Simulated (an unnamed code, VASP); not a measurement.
# BaH2 in VASP and in the unnamed code

Contents of INCAR:

```
SYSTEM = BaH2
ALGO = Normal
EDIFF = 1E-7
ENCUT = 520
GGA = PS
ISIF = 2
ISMEAR = 0
LASPH = .True.
LCHARG = .True.
LELF = .True.
LREAL = .False.
LVHAR = .True.
LWAVE = .False.
NBANDS = 21
NELM = 60
PREC = Accurate
SIGMA = 0.02
```

File KPOINTS:

```
k-points
0
Gamma
  6 6 6
  0 0 0
```

Contents of POSCAR:

```
BaH2
1.0
    4.3846172411      0.0000000000      0.0000000000
   -2.1923086206      3.7971899167      0.0000000000
    0.0000000000      0.0000000000      5.7961610691
Ba H
2 4
Direct
    0.6666666667      0.3333333333      0.7500000000
    0.3333333333      0.6666666667      0.2500000000
    0.3333333333      0.6666666667      0.7500000000
    0.6666666667      0.3333333333      0.2500000000
    0.0000000000      0.0000000000      0.5000000000
    0.0000000000      0.0000000000      0.0000000000
```

Input for the unnamed code:

```yaml
crystal:
  lattice:
    - [4.3846172011, 0.0, 0.0]
    - [-2.1923086006, 3.797189882, 0.0]
    - [0.0, 0.0, 5.7961609267]
  atoms:
    - { symbol: Ba, position: [0.6666666667, 0.3333333333, 0.75] }
    - { symbol: Ba, position: [0.3333333333, 0.6666666667, 0.25] }
    - { symbol: H, position: [0.3333333333, 0.6666666667, 0.75] }
    - { symbol: H, position: [0.6666666667, 0.3333333333, 0.25] }
    - { symbol: H, position: [0.0, 0.0, 0.5] }
    - { symbol: H, position: [0.0, 0.0, 0.0] }
basis:
  ecutwfc: 420
kpoints:
  mp_grid: { grid: [6, 6, 6] }
  band_path:
    path:
      - [[0.0, 0.0, 0.0], [0.5, 0.0, 0.0], [0.33333333, 0.33333333, 0.0], [0.0, 0.0, 0.0], [0.0, 0.0, 0.5], [0.5, 0.0, 0.5], [0.33333333, 0.33333333, 0.5], [0.0, 0.0, 0.5]]
      - [[0.5, 0.0, 0.5], [0.5, 0.0, 0.0]]
      - [[0.33333333, 0.33333333, 0.5], [0.33333333, 0.33333333, 0.0]]
    npoints: 14
hamiltonian:
  xc: pbesol
scf:
  occupations: { method: gaussian, width: 0.02 }
  n_extra_bands: 15
output:
  forces: true
  stress: true
  eigenvalues: true
  populations: true
  dos: { projected: true, de: 0.02, nscf_kmesh: { grid: [9, 9, 9] } }
  bader: true
  write_density: true
  write_potential: true
  elf: true
  volumetric_format: npy
```

Alike in both runs: task single point; functional PBEsol; k mesh 6 × 6 × 6; occupations gaussian, width 0.02 eV; no spin polarisation.

```csv
,VASP,unnamed code
version,VASP 6.6.1,unnamed code
potentials or method,"VASP PAW PBE potentials, release 64 (Ba_sv, H)","scalar-relativistic, plane waves, PAW"
plane-wave cutoff (eV),520,420
valence electrons in the cell,24,24
```

The unnamed code gave:

- gap on the k mesh at the Fermi level (eV): 1.69
- least direct gap on the mesh (eV): 2.62
- pressure (GPa): 0.0

Q: What did VASP give for the same quantities?

A: gap on the k mesh at the Fermi level (eV): 1.53; least direct gap on the mesh (eV): 2.44; pressure (GPa): 0.8.

VASP's potentials were made for PBE, not for PBEsol.

Spin-orbit coupling is off throughout.

Run times:

|  | VASP | unnamed code |
| --- | --- | --- |
| wall time | not given | 30 s |
| run on | 1 core | 2 threads |
| processor | Intel Xeon Platinum 8375C (Ice Lake) | Intel Xeon Platinum 8259CL (Skylake/Cascade Lake) |
| launch command | `mpirun -np 1 vasp_std > vasp.out` | `dft run input.yaml --threads 2 --pin off --max-ram 5120MiB --backend cpu --events-out ev --progress --plain --runs-dir out` |

Each time is that of a single run on a host shared with other jobs, which can slow it. A time includes anything else that the run computed. The unnamed code was a development build. These times show the scale of the cost.
